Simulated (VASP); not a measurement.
# Bi2Te5 (F-43m) in VASP: single point with PBE

Aim: the single point of Bi2Te5 with PBE.

All numbers are computed with VASP 6.6.1; they aren't measurements. Logs are shortened: lines on timing, memory, paths and dates and some standing lists are left out, and cuts for length are marked.

## 1. The cell of the first run

It takes space group F-43m (No. 216, cubic). The conventional cell has a = 11.015 Å, b = 11.015 Å, c = 11.015 Å, α = 90.00°, β = 90.00°, γ = 90.00°. Bi (site symmetry -43m) has 4 Te at 2.89 Å within 3.8 Å. Te (site symmetry 3m) has 1 Bi at 2.89 Å and 3 Te at 3.07 Å within 3.8 Å.

The cell was generated, and may not be a known phase.

## 2. Single point, PBE

INCAR

```
SYSTEM = Bi2Te5
PREC     = Accurate       ! precision mode
ENCUT    = 500            ! plane-wave cutoff, eV
EDIFF    = 1E-6           ! SCF threshold, eV
ISMEAR   = 0              ! smearing method
SIGMA    = 0.2            ! smearing width, eV
LREAL    = .False.        ! projectors in reciprocal space
LASPH    = .True.         ! aspherical terms in the spheres
NELM     = 120            ! most SCF steps
ALGO     = Normal         ! electronic algorithm
ISIF     = 2              ! what is computed and relaxed
LWAVE    = .False.        ! write WAVECAR
LCHARG   = .False.        ! write CHGCAR
GGA      = PE             ! functional
NBANDS   = 39             ! bands
GGA_COMPAT= .False.
```

KPOINTS

```
regular mesh
0
Gamma
  3 3 3
  0 0 0
```

POSCAR

```
Bi2Te5
1.0
    0.0000000000      5.5072876464      5.5072876464
    5.5072876464      0.0000000000      5.5072876464
    5.5072876464      5.5072876464      0.0000000000
Bi Te
2 5
Direct
    0.2500000000      0.2500000000      0.2500000000
    0.5000000000      0.5000000000      0.5000000000
    0.0000000000      0.0000000000      0.0000000000
    0.6515905601      0.6515905601      0.6515905601
    0.6515905601      0.6515905601      0.0452283197
    0.6515905601      0.0452283197      0.6515905601
    0.0452283197      0.6515905601      0.6515905601
```

Potentials or basis: VASP PAW PBE potentials, release 64 (Bi_d, Te).

Run with:

```bash
> cat potpaw_PBE.64/Bi_d/POTCAR potpaw_PBE.64/Te/POTCAR > POTCAR
> mpirun -np 1 vasp_std > vasp.out
```

OUTCAR:

```text
SYSTEM = Bi2Te5
   PREC = Accurate
   ENCUT = 500
   EDIFF = 1E-6
   ISMEAR = 0
   LREAL = .False.
   LASPH = .True.
   NELM = 120
   ISIF = 2
   GGA = PE

 ion  position               nearest neighbor table
   1  0.250  0.250  0.250-
   2  0.500  0.500  0.500-   4 2.89   5 2.89   6 2.89   7 2.89
   3  0.000  0.000  0.000-
   4  0.652  0.652  0.652-   2 2.89   5 3.07   6 3.07   7 3.07
   5  0.652  0.652  0.045-   2 2.89   4 3.07   6 3.07   7 3.07
   6  0.652  0.045  0.652-   2 2.89   4 3.07   5 3.07   7 3.07
   7  0.045  0.652  0.652-   2 2.89   4 3.07   5 3.07   6 3.07

  LATTYP: Found a face centered cubic cell.
 ALAT       =    11.0145752928

  Lattice vectors:

 A1 = (   0.0000000000,   5.5072876464,   5.5072876464)
 A2 = (   5.5072876464,   0.0000000000,   5.5072876464)
 A3 = (   5.5072876464,   5.5072876464,   0.0000000000)

Analysis of symmetry for initial positions (statically):
=====================================================================
 Subroutine PRICEL returns:
 Original cell was already a primitive cell.

 Routine SETGRP: Setting up the symmetry group for a
 face centered cubic supercell.

 Subroutine GETGRP returns: Found 24 space group operations
 (whereof 24 operations were pure point group operations)
 out of a pool of 48 trial point group operations.

The static configuration has the point symmetry T_d .

Analysis of symmetry for dynamics (positions and initial velocities):
=====================================================================
 Subroutine PRICEL returns:
 Original cell was already a primitive cell.

 Routine SETGRP: Setting up the symmetry group for a
 face centered cubic supercell.

 Subroutine GETGRP returns: Found 24 space group operations
 (whereof 24 operations were pure point group operations)
 out of a pool of 48 trial point group operations.

The dynamic configuration has the point symmetry T_d .

 Subroutine INISYM returns: Found 24 space group operations
 (whereof 24 operations are pure point group operations),
 and found     1 'primitive' translations

----------------------------------------------------------------------------------------

                                     Primitive cell

  volume of cell :     334.0745

  direct lattice vectors                    reciprocal lattice vectors
     0.000000000  5.507287646  5.507287646    -0.090788793  0.090788793  0.090788793
     5.507287646  0.000000000  5.507287646     0.090788793 -0.090788793  0.090788793
     5.507287646  5.507287646  0.000000000     0.090788793  0.090788793 -0.090788793

  length of vectors
     7.788480881  7.788480881  7.788480881     0.157250803  0.157250803  0.157250803

  position of ions in fractional coordinates (direct lattice)
     0.250000000  0.250000000  0.250000000
     0.500000000  0.500000000  0.500000000
     0.000000000  0.000000000  0.000000000
     0.651590560  0.651590560  0.651590560
     0.651590560  0.651590560  0.045228320
     0.651590560  0.045228320  0.651590560
     0.045228320  0.651590560  0.651590560

  ion indices of the primitive-cell ions
   primitive index   ion index
                 1           1
                 2           2
                 3           3
                 4           4
                 5           5
                 6           6
                 7           7

----------------------------------------------------------------------------------------

 KPOINTS: regular mesh

Automatic generation of k-mesh.
 Grid dimensions read from file:
 generate k-points for:    3    3    3

 Generating k-lattice:

  Cartesian coordinates                     Fractional coordinates (reciprocal lattice)
    -0.030262931  0.030262931  0.030262931     0.333333333  0.000000000  0.000000000
     0.030262931 -0.030262931  0.030262931     0.000000000  0.333333333  0.000000000
     0.030262931  0.030262931 -0.030262931     0.000000000  0.000000000  0.333333333

  Length of vectors
     0.052416934  0.052416934  0.052416934

  Shift w.r.t. Gamma in fractional coordinates (k-lattice)
     0.000000000  0.000000000  0.000000000

 Subroutine IBZKPT returns following result:
 ===========================================

 Found      4 irreducible k-points:

 Following reciprocal coordinates:
            Coordinates               Weight
  0.000000  0.000000  0.000000      1.000000
  0.333333  0.000000  0.000000      8.000000
  0.333333  0.333333  0.000000      6.000000
 -0.333333  0.333333  0.000000     12.000000
   k-points           NKPTS =      4   k-points in BZ     NKDIM =      4   number of bands    NBANDS=     39
   number of dos      NEDOS =    301   number of ions     NIONS =      7
   total plane-waves  NPLWV = 216000
   dimension x,y,z NGX =    60 NGY =   60 NGZ =   60
   dimension x,y,z NGXF=   120 NGYF=  120 NGZF=  120
   ions per type =               2   5
   NGX,Y,Z   is equivalent  to a cutoff of  12.81, 12.81, 12.81 a.u.
   NGXF,Y,Z  is equivalent  to a cutoff of  25.61, 25.61, 25.61 a.u.
 SYSTEM =  Bi2Te5
   PREC   = accura    normal or accurate (medium, high low for compatibility)
   ISTART =      0    job   : 0-new  1-cont  2-samecut
   ICHARG =      2    charge: 1-file 2-atom 10-const
   ISPIN  =      1    spin polarized calculation?
   LNONCOLLINEAR =      F non collinear calculations
   LSORBIT =      F    spin-orbit coupling
   LASPH  =      T    aspherical Exc in radial PAW
   ENCUT  =  500.0 eV  36.75 Ry    6.06 a.u.  14.20 14.20 14.20*2*pi/ulx,y,z
   NELM   =    120;   NELMIN=  2; NELMDL= -5     # of ELM steps
   EDIFF  = 0.1E-05   stopping-criterion for ELM
   LREAL  =      F    real-space projection
   EDIFFG = 0.1E-04   stopping-criterion for IOM
   NSW    =      0    number of steps for IOM
   IBRION =     -1    ionic relax: 0-MD 1-quasi-New 2-CG
   NFREE  =      0    steps in history (QN), initial steepest desc. (CG)
   ISIF   =      2    stress and relaxation
   ISYM   =      2    0-nonsym 1-usesym 2-fastsym
   POTIM  = 0.5000    time-step for ionic-motion
   TEBEG  =    0.0;   TEEND  =   0.0 temperature during run
   PSTRESS=    0.0 pullay stress
   NELECT =      60.0000    total number of electrons
   NUPDOWN=      -1.0000    fix difference up-down
   EMIN   =  10.00;   EMAX   =-10.00  energy-range for DOS
   EFERMI =   0.00;   METHOD = LEGACY
   ISMEAR =     0;   SIGMA  =   0.20  broadening in eV -4-tet -1-fermi 0-gaus
   EFERMI_NEDOS =   21; number of points for ismear=-14 and -15
   IALGO  =     38    algorithm
   IMIX   =      4    mixing-type and parameters
     AMIX     =   0.40;   BMIX     =  1.00
     AMIX_MAG =   1.60;   BMIX_MAG =  1.00
  volume/ion in A,a.u.               =      47.72       322.06
  Fermi-wavevector in a.u.,A,eV,Ry     =   0.923657  1.745459 11.607710  0.853143
  Thomas-Fermi vector in A             =   2.049318
   LORBIT       =      0    0 simple, 1 ext, 2 COOP (PROOUT), +10 PAW based schemes
   GGA     = PE    functional components
   LHFCALC =     F    Hartree Fock is set to
   AEXX    =    0.0000 exact exchange contribution
   IVDW    =     0    specifies the selected vdW correction
   LEPSILON=     F    determine dielectric tensor
   LRPA    =     F    only Hartree local field effects (RPA)
 non-spin polarized calculation
 Gauss-broadening in eV      SIGMA  =   0.20
  energy-cutoff  :      500.00
  volume of cell :      334.07
 maximum number of plane-waves:      8492
 NGX is ok and might be reduce to    60

 number of electron      59.9999999 magnetization

 Free energy of the ion-electron system (eV)
  ---------------------------------------------------
  ext. energy  EPLUGINS =         0.00000000
  ---------------------------------------------------
  free energy    TOTEN  =       -17.08156976 eV

  energy without entropy =      -16.80871541  energy(sigma->0) =      -16.94514258

 E-fermi :   2.7357     XC(G=0):  -7.7484

 val. band max:        2.6934969631   @ k =  -0.3333   0.3333   0.0000
 cond. band min:       2.7403461795   @ k =   0.3333   0.0000   0.0000
 fundamental gap:      0.0468492164
 Fermi energy:         2.7356598666

 k-point     1 :       0.0000    0.0000    0.0000
  band No.  band energies     occupation
      1     -20.2535      2.00000
      2     -20.2535      2.00000
      3     -20.2512      2.00000
      4     -20.2512      2.00000
      5     -20.2512      2.00000
      6     -20.1727      2.00000
[... 31 lines left out ...]
     38       5.0890      0.00000
     39       6.6397      0.00000

 k-point     2 :       0.3333    0.0000    0.0000
  band No.  band energies     occupation
      1     -20.2535      2.00000
      2     -20.2535      2.00000
      3     -20.2512      2.00000
      4     -20.2512      2.00000
      5     -20.2512      2.00000
      6     -20.1728      2.00000
[... 31 lines left out ...]
     38       5.6812      0.00000
     39       7.3942      0.00000

 k-point     3 :       0.3333    0.3333    0.0000
  band No.  band energies     occupation
      1     -20.2535      2.00000
      2     -20.2535      2.00000
      3     -20.2512      2.00000
      4     -20.2512      2.00000
      5     -20.2512      2.00000
      6     -20.1728      2.00000
[... 31 lines left out ...]
     38       6.3971      0.00000
     39       7.4943      0.00000

 k-point     4 :      -0.3333    0.3333    0.0000
  band No.  band energies     occupation
      1     -20.2535      2.00000
      2     -20.2535      2.00000
      3     -20.2512      2.00000
      4     -20.2512      2.00000
      5     -20.2512      2.00000
      6     -20.1728      2.00000
[... 31 lines left out ...]
     38       6.3839      0.00000
     39       7.6419      0.00000

------------------------ aborting loop because EDIFF is reached ----------------------------------------

  FORCE on cell =-STRESS in cart. coord.  units (eV):
  Direction    XX          YY          ZZ          XY          YZ          ZX
  --------------------------------------------------------------------------------------
  -------------------------------------------------------------------------------------
  Total        0.0341801      0.0341801      0.0341801      0.0000000     -0.0000000      0.0000000
  in kB        0.1639231      0.1639231      0.1639231      0.0000000     -0.0000000      0.0000000
  external PRESSURE =       0.1639231 kB  Pullay stress =       0.0000000 kB

 VOLUME and BASIS-vectors are now :
 -----------------------------------------------------------------------------
  energy-cutoff  :      500.00
  volume of cell :      334.07
      direct lattice vectors                 reciprocal lattice vectors
     0.000000000  5.507287646  5.507287646    -0.090788793  0.090788793  0.090788793
     5.507287646  0.000000000  5.507287646     0.090788793 -0.090788793  0.090788793
     5.507287646  5.507287646  0.000000000     0.090788793  0.090788793 -0.090788793

 POSITION                                       TOTAL-FORCE (eV/Angst)
 -----------------------------------------------------------------------------------
      2.75364      2.75364      2.75364        -0.000000     -0.000000     -0.000000
      5.50729      5.50729      5.50729        -0.000000     -0.000000     -0.000000
      0.00000      0.00000      0.00000        -0.000000     -0.000000     -0.000000
      7.17699      7.17699      7.17699         0.002905      0.002905      0.002905
      3.83758      3.83758      7.17699        -0.002905     -0.002905      0.002905
      3.83758      7.17699      3.83758        -0.002905      0.002905     -0.002905
      7.17699      3.83758      3.83758         0.002905     -0.002905     -0.002905
 -----------------------------------------------------------------------------------
    total drift:                               -0.000000     -0.000000     -0.000000

  FREE ENERGIE OF THE ION-ELECTRON SYSTEM (eV)
  ---------------------------------------------------
  free  energy   TOTEN  =       -17.0815697570 eV

  energy  without entropy=      -16.8087154074  energy(sigma->0) =      -16.94514258
```

It took 65 s on 1 thread of Intel Xeon 8481C, shared host; peak memory 0.49 GiB.

Results:

```yaml
Free_energy: -17.0816 eV
Pressure: 0.0 GPa
Largest_force: 0.005 eV/Å
Band_gap_on_the_k_mesh: zero (bands 30 and 31 overlap by 0.28 eV)
```

Forces on the atoms (eV/Å):
```
Bi   0.000  0.000  0.000
Bi   0.000  0.000  0.000
Te   0.000  0.000  0.000
Te   0.003  0.003  0.003
Te  -0.003 -0.003  0.003
Te  -0.003  0.003 -0.003
Te   0.003 -0.003 -0.003
```

Levels at points of the mesh, in eV from the Fermi level:
```csv
k point,band 27,band 28,band 29,band 30,band 31,band 32
"(0.00, 0.00, 0.00)",-0.48,-0.48,-0.48,0.31,0.31,0.31
```

Caveat: spin-orbit coupling is left out, which moves the levels of the heavy elements.

The gap in the log of VASP goes by the Fermi energy; the results here count the filled bands.